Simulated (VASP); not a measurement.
TiCo3:

```xyz
4
Lattice="3.5710 0.0000 0.0000 0.0000 3.5710 0.0000 0.0000 0.0000 3.5710" Properties=species:S:1:pos:R:3 pbc="T T T"
Ti    0.0000    0.0000    0.0000
Co    0.0000    1.7855    1.7855
Co    1.7855    0.0000    1.7855
Co    1.7855    1.7855    0.0000
```

Base run:

```yaml
Program: VASP 6.6.1
Functional: PBEsol
Potentials_or_basis: VASP PAW PBE potentials, release 64 (Ti_sv, Co)
Cutoff: 520 eV
k_mesh: 10 × 10 × 10
Occupations: fermi-dirac, width 0.05 eV
Spin: collinear spin, ferrimagnetic start
Starting_moments: "[-0.363, 1.068, 1.068, 1.067] μB"
Fixed_moment: 2.84 μB
```

Its results: pressure -3.6 GPa; site moments Ti -0.35; Co +1.09 μB.

Question: The run is repeated on the same cell with these changes: fixed moment from 2.84 μB to 3.22 μB; moments at the start from [-0.36, 1.07, 1.07, 1.07] to [-0.41, 1.21, 1.21, 1.21]. What comes out?

Answer: Pressure -2.0 GPa; site moments Ti -0.28; Co +1.17 μB.

Caveats: the PAW data sets were made with another functional, which shifts forces and pressure a little; the total moment is fixed, so each spin has its own Fermi level and the state may be an excited one; the cell stands under tension (at least some runs).

Two timed runs behind this (PBEsol single point; inputs of 4 atoms) took 2.6 min of wall time each, on one MPI rank of Intel Xeon 6975P-C (Granite Rapids). Launch command: `mpirun -np 1 vasp_std > vasp.out`. The hosts were shared with other jobs.
